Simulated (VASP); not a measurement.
## CrBr2: single point with LDA+U

Crystal: CrBr2.

```xyz
3
Lattice="0.0000 3.3075 3.3075 3.3075 0.0000 3.3075 3.3075 3.3075 0.0000" Properties=species:S:1:pos:R:3 pbc="T T T"
Cr    0.0000    0.0000    0.0000
Br    1.6538    1.6538    1.6538
Br    4.9613    4.9613    4.9613
```

| Item | Value |
| --- | --- |
| Program | VASP 6.6.1 |
| Task | single point |
| Functional | LDA |
| Potentials or basis | VASP PAW LDA potentials, release 64 (Cr_pv, Br) |
| Cutoff | 500 eV |
| k mesh | 5 × 5 × 5 |
| Occupations | gaussian, width 0.05 eV |
| Spin | no spin polarisation |
| Hubbard terms | Cr d U = 5.0 eV, J = 0.9 eV |
| Dipole correction | no |
| LDAUTYPE | 1 |
| Hund's J | 0.9 |
| Further INCAR settings | ALGO = Normal; EDIFF = 1e-06; NBANDS = 20 |

| Property | Result |
| --- | --- |
| Pressure | -7.3 GPa |
| Band gap on the k mesh | 2.37 eV |

Levels at points of the mesh, in eV from the valence-band top:
| k point | band 11 | band 12 | band 13 | band 14 | band 15 | band 16 |
| --- | --- | --- | --- | --- | --- | --- |
| (0.00, 0.00, 0.00) | -0.88 | -0.65 | -0.65 | 2.93 | 3.24 | 3.24 |

Eigenvalues of the final occupation matrices:
```tsv
site	spin	trace	eigenvalues
site 1 d	1	2.03	0.08 0.08 0.08 0.89 0.89
site 1 d	2	2.03	0.08 0.08 0.08 0.89 0.89
```

It took 17 s on 1 thread of Intel Xeon 8481C, with other jobs on the host, peak memory 0.17 GiB.

Caveat: the cell stands under tension; an odd mesh through Γ misses points on the zone boundary, where band edges can lie; the run has no spin polarisation. Spin polarisation is off, so any magnetic state and its effect on volume and gap are missing.
